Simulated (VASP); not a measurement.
# Ti12B23 (a cell with a defect) in VASP: notebook

The runs below take Ti12B23 (a cell with a defect) through single point, with PBE.

All numbers are computed with VASP 6.6.1; they aren't measurements. Logs are shortened: lines on timing, memory, paths and dates and some standing lists are left out, and cuts for length are marked.

**1. The cell of the first run**

The cell holds a defect, 35 atoms: a = 6.064 Å, b = 9.095 Å, c = 6.448 Å, α = 90.00°, β = 90.00°, γ = 120.00°.

**2. Single point, PBE**

Input file INCAR:

```
PREC = Accurate
ENCUT = 420
EDIFF = 1E-6
ISMEAR = 1
SIGMA = 0.1
LREAL = Auto
LASPH = T
NELM = 120
ALGO = Normal
ISIF = 2
LWAVE = F
LCHARG = F
GGA = PE
NBANDS = 130
GGA_COMPAT = F
```

Input file KPOINTS:

```
Automatic mesh
0
Gamma
  1 1 1
```

Input file POSCAR:

```
Ti12B23
1.0
    6.0635047500      0.0000000600      0.0000000000
   -4.5476286400      7.8767236800      0.0000000000
    0.0000000000      0.0000000000      6.4483601500
Ti B
12 23
Direct
   -0.0040054298     -0.0024809614      0.0014032701
   -0.0038066413     -0.0023613145      0.4987637185
    0.0032806519      0.3334842895      0.0063208847
    0.0033361015      0.3333897037      0.4940613935
    0.0012801516      0.6695647721      0.0071949713
    0.0011540463      0.6695915220      0.4926192889
    0.4942301273     -0.0030741416     -0.0019645702
    0.4940944225     -0.0030996757      0.5020749556
    0.4990142481      0.3353771182      0.0035211873
    0.4988434418      0.3354373945      0.4967914761
    0.4927872027      0.6678363632      0.0078467959
    0.4930027149      0.6677981788      0.4920159446
    0.1686237189      0.2246903992      0.2500713006
    0.3355175586      0.1087870794      0.2500609338
    0.1653957402      0.2199532609      0.7501056202
    0.3352357842      0.1114742830      0.7500335985
    0.1591144688      0.5471904727      0.2501377262
    0.3350772682      0.4444162311      0.2502717355
    0.1665468490      0.5593826326      0.7502298706
    0.3164384356      0.4369639653      0.7500548872
    0.1603002035      0.8885145375      0.2503085425
    0.3359299004      0.7784985348      0.2500654698
    0.1632172511      0.8853086237      0.7501687120
    0.3351844715      0.7780870187      0.7502938394
    0.6620348150      0.2190353395      0.2500361428
    0.8347257424      0.1103530233      0.2500013574
    0.6635325998      0.2237570002      0.7500737399
    0.8338850589      0.1076371844      0.7501103604
    0.8331582308      0.4447805973      0.2501673647
    0.6639484577      0.5555655807      0.2503378182
    0.8499625079      0.4341213335      0.7503863417
    0.6714788083      0.8917931633      0.2501501294
    0.8349640992      0.7777233618      0.2503214339
    0.6606112591      0.8843386659      0.7502942007
    0.8443870531      0.7921569714      0.7500415637
```

Potentials or basis: VASP PAW PBE potentials, release 64 (Ti_sv, B).

Run with:

```
$ cat potpaw_PBE.64/Ti_sv/POTCAR potpaw_PBE.64/B/POTCAR > POTCAR
$ mpirun -np 1 vasp_gam > vasp.out
```

OUTCAR:

```text
PREC = Accurate
   ENCUT = 420
   EDIFF = 1E-6
   ISMEAR = 1
   LREAL = Auto
   LASPH = T
   NELM = 120
   ISIF = 2
   GGA = PE

 ion  position               nearest neighbor table
   1  0.996  0.998  0.001-  35 2.29  32 2.34  21 2.35  33 2.36  28 2.36  26 2.36  15 2.39  34 2.39
                            23 2.39  14 2.40  13 2.40  16 2.41
   2  0.996  0.998  0.499-  35 2.29  32 2.34  21 2.35  33 2.36  28 2.36  26 2.36  15 2.39  23 2.39
                            34 2.40  14 2.40  13 2.40  16 2.41
   3  0.003  0.333  0.006-  31 2.30  17 2.30  20 2.33  13 2.33  18 2.35  26 2.36  29 2.37  25 2.38
                            15 2.40  28 2.43  19 2.43  27 2.43
   4  0.003  0.333  0.494-  31 2.30  17 2.30  20 2.33  13 2.33  18 2.35  26 2.36  29 2.37  25 2.38
                            15 2.40  28 2.43  19 2.43  27 2.43
   5  0.001  0.670  0.007-  21 2.33  33 2.33  22 2.35  29 2.36  30 2.37  23 2.37  17 2.38  19 2.40
                            24 2.41  35 2.44  31 2.49
   6  0.001  0.670  0.493-  33 2.33  21 2.33  22 2.35  30 2.36  29 2.36  23 2.38  17 2.38  19 2.40
                            24 2.42  35 2.44  31 2.50
   7  0.494  0.997  0.998-  24 2.35  23 2.36  16 2.36  14 2.36  22 2.37  34 2.38  25 2.39  21 2.39
                            28 2.40  32 2.40  27 2.40  26 2.42
   8  0.494  0.997  0.502-  24 2.35  16 2.36  23 2.36  14 2.36  22 2.37  34 2.38  25 2.39  21 2.39
                            32 2.40  28 2.40  27 2.40  26 2.42
   9  0.499  0.335  0.004-  18 2.34  13 2.35  30 2.35  29 2.37  25 2.38  27 2.39  14 2.39  15 2.40
                            20 2.40  16 2.40  31 2.47
  10  0.499  0.335  0.497-  18 2.34  30 2.35  13 2.35  29 2.37  25 2.38  27 2.39  14 2.39  15 2.39
                            20 2.40  16 2.40  31 2.47
  11  0.493  0.668  0.008-  22 2.31  17 2.35  18 2.35  32 2.36  30 2.37  24 2.37  34 2.38  33 2.38
                            19 2.39  20 2.46  35 2.49
[... 40 lines left out ...]
  32  0.671  0.892  0.250-  26 1.72  33 1.76  22 1.76   1 2.34   2 2.34  12 2.36  11 2.36   8 2.40
                             7 2.40
  33  0.835  0.778  0.250-  21 1.71  30 1.75  32 1.76   6 2.33   5 2.33   2 2.36   1 2.36  12 2.38
                            11 2.38
  34  0.661  0.884  0.750-  35 1.70  24 1.71  28 1.76   7 2.38   8 2.38  11 2.38  12 2.38   1 2.39
                             2 2.40
  35  0.844  0.792  0.750-  23 1.68  34 1.70   1 2.29   2 2.29   5 2.44   6 2.44  11 2.49  12 2.49

  LATTYP: Found a simple monoclinic cell.
 ALAT       =     6.0635047500
 B/A-ratio  =     1.0634707840
 C/A-ratio  =     1.3228756557
 COS(beta)  =    -0.1889822365

  Lattice vectors:

 A1 = (   6.0635047500,   0.0000000600,   0.0000000000)
 A2 = (   0.0000000000,   0.0000000000,   6.4483601500)
 A3 = (  -1.5158761100,  -7.8767237400,   0.0000000000)

Analysis of symmetry for initial positions (statically):
=====================================================================
 Subroutine PRICEL returns:
 Original cell was already a primitive cell.

 Routine SETGRP: Setting up the symmetry group for a
 simple monoclinic supercell.

 Subroutine GETGRP returns: Found  1 space group operations
 (whereof  1 operations were pure point group operations)
 out of a pool of  4 trial point group operations.

The static configuration has the point symmetry C_1 .

Analysis of symmetry for dynamics (positions and initial velocities):
=====================================================================
 Subroutine PRICEL returns:
 Original cell was already a primitive cell.

 Routine SETGRP: Setting up the symmetry group for a
 simple monoclinic supercell.

 Subroutine GETGRP returns: Found  1 space group operations
 (whereof  1 operations were pure point group operations)
 out of a pool of  4 trial point group operations.

The dynamic configuration has the point symmetry C_1 .

 Subroutine INISYM returns: Found  1 space group operations
 (whereof  1 operations are pure point group operations),
 and found     1 'primitive' translations

----------------------------------------------------------------------------------------

                                     Primitive cell

  volume of cell :     307.9772

  direct lattice vectors                    reciprocal lattice vectors
     6.063504750  0.000000060  0.000000000     0.164921120  0.095217255  0.000000000
    -4.547628640  7.876723680  0.000000000    -0.000000001  0.126956338  0.000000000
     0.000000000  0.000000000  6.448360150     0.000000000  0.000000000  0.155078187

  length of vectors
     6.063504750  9.095257125  6.448360150     0.190434507  0.126956338  0.155078187

  position of ions in fractional coordinates (direct lattice)
     0.995994570  0.997519039  0.001403270
     0.996193359  0.997638686  0.498763719
     0.003280652  0.333484289  0.006320885
     0.003336101  0.333389704  0.494061393
     0.001280152  0.669564772  0.007194971
     0.001154046  0.669591522  0.492619289
[... 27 lines left out ...]
     0.660611259  0.884338666  0.750294201
     0.844387053  0.792156971  0.750041564

  ion indices of the primitive-cell ions
   primitive index   ion index
                 1           1
                 2           2
                 3           3
                 4           4
                 5           5
                 6           6
[... 27 lines left out ...]
                34          34
                35          35

----------------------------------------------------------------------------------------

 KPOINTS: Automatic mesh

Automatic generation of k-mesh.
 Grid dimensions read from file:
 generate k-points for:    1    1    1

 Generating k-lattice:

  Cartesian coordinates                     Fractional coordinates (reciprocal lattice)
     0.164921120  0.095217255  0.000000000     1.000000000  0.000000000  0.000000000
    -0.000000001  0.126956338  0.000000000     0.000000000  1.000000000  0.000000000
     0.000000000  0.000000000  0.155078187     0.000000000  0.000000000  1.000000000

  Length of vectors
     0.190434507  0.126956338  0.155078187

  Shift w.r.t. Gamma in fractional coordinates (k-lattice)
     0.000000000  0.000000000  0.000000000

 Subroutine IBZKPT returns following result:
 ===========================================

 Found      1 irreducible k-points:

 Following reciprocal coordinates:
            Coordinates               Weight
  0.000000  0.000000  0.000000      1.000000
   k-points           NKPTS =      1   k-points in BZ     NKDIM =      1   number of bands    NBANDS=    130
   number of dos      NEDOS =    301   number of ions     NIONS =     35
   total plane-waves  NPLWV = 129024
   dimension x,y,z NGX =    42 NGY =   64 NGZ =   48
   dimension x,y,z NGXF=    84 NGYF=  128 NGZF=   96
   ions per type =              12  23
   NGX,Y,Z   is equivalent  to a cutoff of  11.52, 11.70, 12.37 a.u.
   NGXF,Y,Z  is equivalent  to a cutoff of  23.03, 23.40, 24.75 a.u.
 SYSTEM =  unknown system
   PREC   = accura    normal or accurate (medium, high low for compatibility)
   ISTART =      0    job   : 0-new  1-cont  2-samecut
   ICHARG =      2    charge: 1-file 2-atom 10-const
   ISPIN  =      1    spin polarized calculation?
   LNONCOLLINEAR =      F non collinear calculations
   LSORBIT =      F    spin-orbit coupling
   LASPH  =      T    aspherical Exc in radial PAW
   ENCUT  =  420.0 eV  30.87 Ry    5.56 a.u.  10.13 15.20 10.78*2*pi/ulx,y,z
   NELM   =    120;   NELMIN=  2; NELMDL= -5     # of ELM steps
   EDIFF  = 0.1E-05   stopping-criterion for ELM
   LREAL  =      T    real-space projection
   EDIFFG = 0.1E-04   stopping-criterion for IOM
   NSW    =      0    number of steps for IOM
   IBRION =     -1    ionic relax: 0-MD 1-quasi-New 2-CG
   NFREE  =      0    steps in history (QN), initial steepest desc. (CG)
   ISIF   =      2    stress and relaxation
   ISYM   =      2    0-nonsym 1-usesym 2-fastsym
   POTIM  = 0.5000    time-step for ionic-motion
   TEBEG  =    0.0;   TEEND  =   0.0 temperature during run
   PSTRESS=    0.0 pullay stress
   NELECT =     213.0000    total number of electrons
   NUPDOWN=      -1.0000    fix difference up-down
   EMIN   =  10.00;   EMAX   =-10.00  energy-range for DOS
   EFERMI =   0.00;   METHOD = LEGACY
   ISMEAR =     1;   SIGMA  =   0.10  broadening in eV -4-tet -1-fermi 0-gaus
   EFERMI_NEDOS =   21; number of points for ismear=-14 and -15
   IALGO  =     38    algorithm
   IMIX   =      4    mixing-type and parameters
     AMIX     =   0.40;   BMIX     =  1.00
     AMIX_MAG =   1.60;   BMIX_MAG =  1.00
  volume/ion in A,a.u.               =       8.80        59.38
  Fermi-wavevector in a.u.,A,eV,Ry     =   1.447755  2.735861 28.517748  2.095995
  Thomas-Fermi vector in A             =   2.565674
   LORBIT       =      0    0 simple, 1 ext, 2 COOP (PROOUT), +10 PAW based schemes
   GGA     = PE    functional components
   LHFCALC =     F    Hartree Fock is set to
   AEXX    =    0.0000 exact exchange contribution
   IVDW    =     0    specifies the selected vdW correction
   LEPSILON=     F    determine dielectric tensor
   LRPA    =     F    only Hartree local field effects (RPA)
 non-spin polarized calculation
 Methfessel and Paxton  Order N= 1 SIGMA  =   0.10
  energy-cutoff  :      420.00
  volume of cell :      307.98
 maximum number of plane-waves:      3009
 NGX is ok and might be reduce to    42
   NGX = 21   NGY = 31   NGZ = 21

 number of electron     213.0000001 magnetization

 Free energy of the ion-electron system (eV)
  ---------------------------------------------------
  ext. energy  EPLUGINS =         0.00000000
  ---------------------------------------------------
  free energy    TOTEN  =      -279.12600644 eV

  energy without entropy =     -279.11514547  energy(sigma->0) =     -279.12238611

 E-fermi :   9.7280     XC(G=0): -12.6432

 val. band max:        9.7256171826   @ k =   0.0000   0.0000   0.0000
 cond. band min:       9.8646842379   @ k =   0.0000   0.0000   0.0000
 fundamental gap:      0.1390670553
 Fermi energy:         9.7280212004

 k-point     1 :       0.0000    0.0000    0.0000
  band No.  band energies     occupation
      1     -47.2383      2.00000
      2     -47.2237      2.00000
      3     -47.2140      2.00000
      4     -47.2001      2.00000
      5     -47.1852      2.00000
      6     -47.1734      2.00000
[... 110 lines left out ...]
    117      11.4818     -0.00000
    118      11.5319     -0.00000
 [bands above 118 left out]

------------------------ aborting loop because EDIFF is reached ----------------------------------------

  FORCE on cell =-STRESS in cart. coord.  units (eV):
  Direction    XX          YY          ZZ          XY          YZ          ZX
  --------------------------------------------------------------------------------------
  -------------------------------------------------------------------------------------
  Total        6.1712201     12.3944194     -6.8721458      0.8621642     -0.0082126      0.0018165
  in kB       32.1042848     64.4789788    -35.7506817      4.4852014     -0.0427240      0.0094499
  external PRESSURE =      20.2775273 kB  Pullay stress =       0.0000000 kB

 VOLUME and BASIS-vectors are now :
 -----------------------------------------------------------------------------
  energy-cutoff  :      420.00
  volume of cell :      307.98
      direct lattice vectors                 reciprocal lattice vectors
     6.063504750  0.000000060  0.000000000     0.164921120  0.095217255  0.000000000
    -4.547628640  7.876723680  0.000000000    -0.000000001  0.126956338  0.000000000
     0.000000000  0.000000000  6.448360150     0.000000000  0.000000000  0.155078187

 POSITION                                       TOTAL-FORCE (eV/Angst)
 -----------------------------------------------------------------------------------
      1.50287      7.85718      0.00905         0.006171      0.003946      0.001536
      1.50353      7.85812      3.21621         0.003809      0.001708      0.003653
     -1.49667      2.62676      0.04076         0.002585     -0.007886      0.004166
     -1.49590      2.62602      3.18589        -0.005678     -0.006806     -0.008691
     -3.03717      5.27398      0.04640        -0.001169     -0.008119      0.001782
     -3.03806      5.27419      3.17659         0.001163     -0.004806      0.019270
[... 27 lines left out ...]
     -0.01602      6.96569      4.83817        -0.000534     -0.001690     -0.006886
      1.51751      6.23960      4.83654        -0.000845     -0.014798      0.000016
 -----------------------------------------------------------------------------------
    total drift:                               -0.004921     -0.001148      0.000136

  FREE ENERGIE OF THE ION-ELECTRON SYSTEM (eV)
  ---------------------------------------------------
  free  energy   TOTEN  =      -279.1260064384 eV

  energy  without entropy=     -279.1151454654  energy(sigma->0) =     -279.12238611
```

It took 80 s on 1 thread of Intel Xeon 8481C, shared host; peak memory 0.33 GiB.

Results:

```
Free energy            : -279.1260 eV
Pressure               : 2.0 GPa
Largest force          : 0.020 eV/Å
Band gap on the k mesh : zero (an odd number of electrons rules out a gap without spin polarisation)
```

Forces in eV/Å, atoms in the order of the input:
```
Ti   0.006  0.004  0.002
Ti   0.004  0.002  0.004
Ti   0.003 -0.008  0.004
Ti  -0.006 -0.007 -0.009
Ti  -0.001 -0.008  0.002
Ti   0.001 -0.005  0.019
Ti   0.000  0.003  0.006
Ti   0.003 -0.003  0.001
Ti  -0.002  0.002 -0.009
Ti   0.005  0.002  0.010
Ti   0.008 -0.010  0.000
Ti  -0.004 -0.002  0.017
B   -0.001 -0.011  0.001
B   -0.003  0.004  0.001
B    0.005 -0.005  0.000
B   -0.007  0.003  0.001
B    0.004  0.013  0.000
B    0.000  0.007 -0.005
B    0.002  0.003 -0.003
B   -0.006  0.011  0.003
B    0.004  0.000 -0.007
B   -0.001  0.003  0.000
B    0.004  0.000 -0.003
B   -0.006  0.000 -0.006
B    0.004  0.001  0.002
B   -0.002  0.004  0.003
B    0.002 -0.011  0.000
B   -0.006  0.012 -0.001
B   -0.001  0.000 -0.002
B    0.005 -0.002 -0.010
B   -0.006  0.013 -0.006
B    0.002 -0.002  0.000
B   -0.007  0.005 -0.006
B   -0.001 -0.002 -0.007
B   -0.001 -0.015  0.000
```

Caveat: the k points lie up to 1.06 Å⁻¹ apart, too coarse for converged energies and pressures of a metal; an odd number of electrons without spin polarisation forces a metal; a magnetic or distorted state may lie lower.

[end of part 1 of 2]

The gap in the log of VASP goes by the Fermi energy; the results here count the filled bands.